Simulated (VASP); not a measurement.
The system is GaBiP4.

```
Ga Bi P
1.0
     0.00000    3.79705    3.79705
     3.79705    0.00000    3.79705
     3.79705    3.79705    0.00000
Ga Bi P
1 1 4
Direct
  0.25000 0.25000 0.25000
  0.00000 0.00000 0.00000
  0.62577 0.12269 0.62577
  0.62577 0.62577 0.12269
  0.62577 0.62577 0.62577
  0.12269 0.62577 0.62577
```

```yaml
Program: VASP 6.6.1
Task: relaxation of cell and atoms
Functional: PBE
Potentials_or_basis: VASP PAW PBE potentials, release 64 (Ga_d, Bi_d, P)
Cutoff: 600 eV
k_mesh: 8 × 8 × 8
Occupations: gaussian, width 0.1 eV
Spin: no spin polarisation
```

At the start: pressure 1.2 GPa; volume 18.25 Å³/atom.

Task: How do energy, volume and symmetry change on relaxing?

Result: Over 25 steps the energy falls by 119.4 meV/atom and the volume is 21.77 Å³/atom (+19.3 %); space group F-43m (No. 216, to 0.1 Å) before and after.

Step by step:
| step | energy change (eV) | largest force (eV/Å) | pressure (GPa) | volume (Å³) |
| --- | --- | --- | --- | --- |
| 1 | 0.0000 | 0.1088 | 1.16 | 109.49 |
| 2 | -0.0086 | 0.1251 | -0.19 | 111.59 |
| 3 | -0.0086 | 0.1252 | -0.20 | 111.60 |
| 4 | -0.0129 | 0.1802 | -0.27 | 111.66 |
| 5 | -0.0348 | 0.3410 | -0.41 | 111.83 |
| 6 | -0.1155 | 0.5929 | -0.37 | 112.17 |
| 7 | -0.3496 | 0.6978 | 0.88 | 112.84 |
| 8 | -0.2866 | 1.8452 | 9.89 | 114.20 |
| 9 | -0.4745 | 0.4527 | 2.49 | 113.24 |
| 10 | -0.4657 | 0.8394 | 7.00 | 113.90 |
| 11 | -0.5181 | 0.1028 | 3.97 | 113.50 |
| 12 | -0.5214 | 0.0820 | 4.63 | 113.60 |
| 13 | -0.5212 | 0.0042 | 4.36 | 113.56 |
| 14 | -0.5504 | 0.1039 | 3.51 | 114.75 |
| 15 | -0.6028 | 0.4080 | 1.19 | 118.38 |
| 16 | -0.5641 | 0.9328 | -2.62 | 125.87 |
| 17 | -0.6102 | 0.5747 | -0.05 | 120.57 |
| 18 | -0.6269 | 0.5347 | -0.06 | 121.26 |
| 19 | -0.6692 | 0.3863 | 0.03 | 123.35 |
| 20 | -0.7118 | 0.0316 | 0.60 | 127.61 |
| 21 | -0.7125 | 0.1215 | 0.74 | 128.35 |
| 22 | -0.7163 | 0.0308 | -0.12 | 130.77 |
| 23 | -0.7164 | 0.0113 | -0.01 | 130.46 |
| 24 | -0.7164 | 0.0140 | -0.02 | 130.50 |
| 25 | -0.7164 | 0.0065 | -0.01 | 130.59 |

Final structure:
```
Ga Bi P
1.0
     0.00000    4.02682    4.02682
     4.02682    0.00000    4.02682
     4.02682    4.02682    0.00000
Ga Bi P
1 1 4
Direct
  0.25000 0.25000 0.25000
  0.00000 0.00000 0.00000
  0.60032 0.19904 0.60032
  0.60032 0.60032 0.19904
  0.60032 0.60032 0.60032
  0.19904 0.60032 0.60032
```

Caveat: the volume moved by over 15 % at a fixed basis, so the end points are rough.

Cost: the PBE cell relaxation behind this (6 atoms in its input) took 44 min on one MPI rank of Intel Xeon 8259CL. Launch command: `mpirun -np 1 vasp_std > vasp.out`. The host was shared with other jobs.
